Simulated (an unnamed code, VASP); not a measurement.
# As in VASP and in the unnamed code

File POSCAR:

```
As
1.0
    3.7178974185      0.0000000000      0.0000000000
   -1.8589487092      3.2197936131      0.0000000000
    0.0000000000      0.0000000000     26.4156438000
As
2
Direct
    0.3333333333      0.6666666667      0.3212653415
    0.6666666667      0.3333333333      0.3718020711
```

The input INCAR.step1:

```
PREC = Accurate ; ENCUT = 520
EDIFF = 1E-5 ; ISMEAR = 0
SIGMA = 0.01 ; LREAL = False
LASPH = True ; NELM = 60
ALGO = Normal ; ISIF = 2
LWAVE = True ; LCHARG = False
LDIPOL = True ; IDIPOL = 3
DIPOL = 0.5 0.5 0.347 ; GGA = PE
NBANDS = 12
```

INCAR.step2

```
PREC = Accurate ; ENCUT = 520
EDIFF = 1E-6 ; ISMEAR = 0
SIGMA = 0.01 ; LREAL = False
LASPH = True ; NELM = 60
ALGO = Normal ; ISIF = 2
LWAVE = False ; LCHARG = False
LDIPOL = True ; IDIPOL = 3
DIPOL = 0.5 0.5 0.347 ; GGA = PE
LHFCALC = True ; HFSCREEN = 0.2079
PRECFOCK = Normal ; ISTART = 1
NBANDS = 12
```

The input KPOINTS:

```
regular mesh
0
Gamma
  6 6 1
```

Input for the unnamed code:

```yaml
crystal:
  lattice:
    - [3.7178974185, 0.0, 0.0]
    - [-1.8589487092, 3.2197936131, 0.0]
    - [0.0, 0.0, 26.4156438]
  atoms:
    - { symbol: As, position: [0.3333333333, 0.6666666667, 0.3212653415] }
    - { symbol: As, position: [0.6666666667, 0.3333333333, 0.3718020711] }
  periodic: [true, true, false]
kpoints:
  mp_grid: { grid: [6, 6, 1] }
  band_path:
    path:
      - [0.0, 0.0, 0.0]
      - [0.5, 0.0, 0.0]
      - [0.3333333333, 0.3333333333, 0.0]
      - [-0.109375, 0.213542, 0.0]
    npoints: 1
hamiltonian:
  xc: hse06
scf:
  occupations: { method: fixed }
  n_extra_bands: 4
output:
  forces: true
  stress: true
  eigenvalues: true
```

Change from the starting cell: hydrostatic strain +4.0%.

Alike in both runs: task single point; functional HSE06; k mesh 6 × 6 × 1; no spin polarisation.

|  | VASP | unnamed code |
| --- | --- | --- |
| version | VASP 6.6.1 | unnamed code |
| potentials or method | VASP PAW PBE potentials, release 64 (As) | plane waves, PAW |
| plane-wave cutoff (eV) | 520 | 420 |
| occupations | gaussian, width 0.01 eV | fixed |
| valence electrons in the cell | 10 | 30 |

|  | VASP | unnamed code | unnamed code less VASP |
| --- | --- | --- | --- |
| gap on the k mesh at the Fermi level (eV) | 2.13 | 2.19 | +0.059 |
| rms of the force components (eV/Å) | 0.056 | 0.057 | +0.0008 |

Atom by atom the forces differ by 0.001 eV/Å (rms over components). VASP's potentials hold 10 valence electrons a cell and the unnamed code's 30, so a difference there can come from the potentials and not from the codes. The unnamed code's warnings: stress exchange threshold loose, stress scf threshold loose.

Cost of the runs:

|  | VASP | unnamed code |
| --- | --- | --- |
| wall time | not given | 20 s |
| run on | 1 core | 2 threads |
| processor | Intel Xeon 6975P-C (Granite Rapids) | AMD EPYC 7R13 (Zen 3) |
| GPUs | none | 1 NVIDIA H100 GPU |
| launch command | `mpirun -np 1 vasp_std > vasp.out` | not recorded |

Each run was timed once on a shared host, so it is rough. A time includes anything else that the run computed. The unnamed code was a development build.
